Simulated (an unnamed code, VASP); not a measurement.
## Al2MoN3 in VASP and in the unnamed code

Contents of INCAR:

```
SYSTEM = Al2MoN3
  PREC = Accurate
  ENCUT = 600
  EDIFF = 1E-6
  ISMEAR = 0
  SIGMA = 0.1
  LREAL = .FALSE.
  LASPH = .TRUE.
  NELM = 150
  ALGO = Normal
  ISIF = 3
  LWAVE = .FALSE.
  LCHARG = .FALSE.
  ISPIN = 2
  MAGMOM = 0 0 1 0 0 0
  LORBIT = 11
  LMAXMIX = 4
  GGA = PE
  IBRION = 2
  NSW = 90
  EDIFFG = -0.04
```

File KPOINTS:

```
regular mesh
0
G
  6 6 6
  0 0 0
```

POSCAR

```
Al2MoN3
1.0
    5.4132272900      0.0000000000      0.0000000000
   -2.7066136400      4.6879923500      0.0000000000
    0.0000000000      0.0000000000      3.1242366400
Al Mo N
2 1 3
Direct
    0.3333333300      0.6666666700      0.5000000000
    0.6666666700      0.3333333300      0.5000000000
    0.0000000000      0.0000000000      0.5000000000
    0.5000000000      0.5000000000      0.0000000000
    0.5000000000      0.0000000000      0.0000000000
    0.0000000000      0.5000000000      0.0000000000
```

Input for the unnamed code:

```yaml
crystal:
  lattice:
    - [5.41322729, 0.0, 0.0]
    - [-2.70661364, 4.68799235, 0.0]
    - [0.0, 0.0, 3.12423664]
  atoms:
    - { symbol: Al, position: [0.33333333, 0.66666667, 0.5] }
    - { symbol: Al, position: [0.66666667, 0.33333333, 0.5] }
    - { symbol: Mo, position: [0.0, 0.0, 0.5], spin: 1.0 }
    - { symbol: "N", position: [0.5, 0.5, 0.0] }
    - { symbol: "N", position: [0.5, 0.0, 0.0] }
    - { symbol: "N", position: [0.0, 0.5, 0.0] }
basis:
  ecutwfc: 420
kpoints:
  mp_grid: { grid: [6, 6, 6] }
hamiltonian:
  xc: pbe
scf:
  occupations: { method: gaussian, width: 0.1 }
  lower_state_search: "off"
output:
  forces: true
  stress: true
  eigenvalues: true
  populations: true
magnetization:
  spin_polarized: true
relax:
  adjacent_minimum: "off"
  f_tol: 0.04
  max_steps: 70
  cell: { stress_tol: 0.4 }
```

Change from the starting cell: species swapped into the LuB2Rh3 type (P6/mmm, No. 191).

Alike in both runs: task relaxation of cell and atoms; functional PBE; k mesh 6 × 6 × 6; occupations gaussian, width 0.1 eV; collinear spin.

|  | VASP | unnamed code |
| --- | --- | --- |
| version | VASP 6.6.1 | unnamed code |
| potentials or method | VASP PAW PBE potentials, release 64 (Al, Mo_sv, N), cutoff 600 eV | scalar-relativistic, plane waves, PAW |
| valence electrons in the cell | 35 | 35 |

VASP gave:

```
gap on the k mesh at the Fermi level, each at its own relaxed structure (eV)  : none
net moment per atom (μB)                                                      : 0.00
size of the moment on the site where the two differ most (μB)                 : 0.00
relaxed volume (Å³/atom)                                                      : 10.17
relaxed length of the cell vector where the two differ most in proportion (Å) : 5.173
```

Problem. What did the unnamed code give for the same quantities?

Solution. gap on the k mesh at the Fermi level, each at its own relaxed structure (eV): none; net moment per atom (μB): 0.16; size of the moment on the site where the two differ most (μB): 0.92; relaxed volume (Å³/atom): 10.24; relaxed length of the cell vector where the two differ most in proportion (Å): 5.188.

The net moments are unlike, so the other rows may belong to different states. Site moments also hang on the region over which each program counts them. A gap of «none» marks a metal or a gap that the smearing closes.

Noted on VASP's run: the volume moved by over 15 %.

Run times:

|  | VASP | unnamed code |
| --- | --- | --- |
| wall time | not given | 76 s |
| run on | 1 core | 1 thread |
| processor | Intel Xeon Platinum 8488C (Sapphire Rapids) | Intel Xeon at 2.7 GHz |
| launch command | `mpirun -np 1 vasp_std > vasp.out` | `dft run input.yaml --threads 1 --pin off --max-ram 2560MiB --backend cpu --events-out ev --progress --plain --runs-dir out` |

Each time is that of a single run on a shared host, so it is rough. The unnamed code's time covers its whole relaxation, of 10 steps. The unnamed code was a development build. These times show the scale of the cost.
